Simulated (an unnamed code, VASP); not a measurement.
**One calculation of Si2Ge3, two programs**

```
Si Ge
1.0
     3.41777    0.00000    0.00000
     0.00000    3.41777    0.00000
     0.00000    0.00000    8.08408
Si Ge
2 3
Direct
  0.00000 0.00000 0.64717
  0.00000 0.00000 0.35283
  0.50000 0.50000 0.23080
  0.50000 0.50000 0.76920
  0.00000 0.00000 0.00000
```

Alike in both runs: functional PBE; k mesh 6 × 6 × 2; occupations gaussian, width 0.1 eV; no spin polarisation.

The unnamed code relaxed the structure, and its values are those at the end. VASP's run is a single point on that final structure, the one shown.

```csv
,VASP,unnamed code
version,VASP 6.6.1,unnamed code
potentials or method,"VASP PAW PBE potentials, release 64 (Si, Ge_d)","scalar-relativistic, plane waves, PAW"
plane-wave cutoff (eV),520,420
valence electrons in the cell,50,50
```

|  | VASP | unnamed code | unnamed code less VASP |
| --- | --- | --- | --- |
| gap on the k mesh at the Fermi level (eV) | none | none | - |
| pressure (GPa) | 0.2 | 0.2 | +0.01 |
| rms of the force components (eV/Å) | 0.003 | 0.003 | +0.0002 |

A gap of «none» marks a metal or a gap that the smearing closes.

The k mesh is coarse, so the values compare programs but aren't converged.

Run times:

- unnamed code: 16 s of wall time on 1 thread of an Arm Neoverse V2, started by `dft run input.yaml --threads 1 --pin off --max-ram 2560MiB --backend cpu --events-out ev --progress --plain --runs-dir out`.

Each time is that of a single run on a shared host, so it is rough. The unnamed code's time covers its whole relaxation, of 6 steps. The unnamed code was a development build.
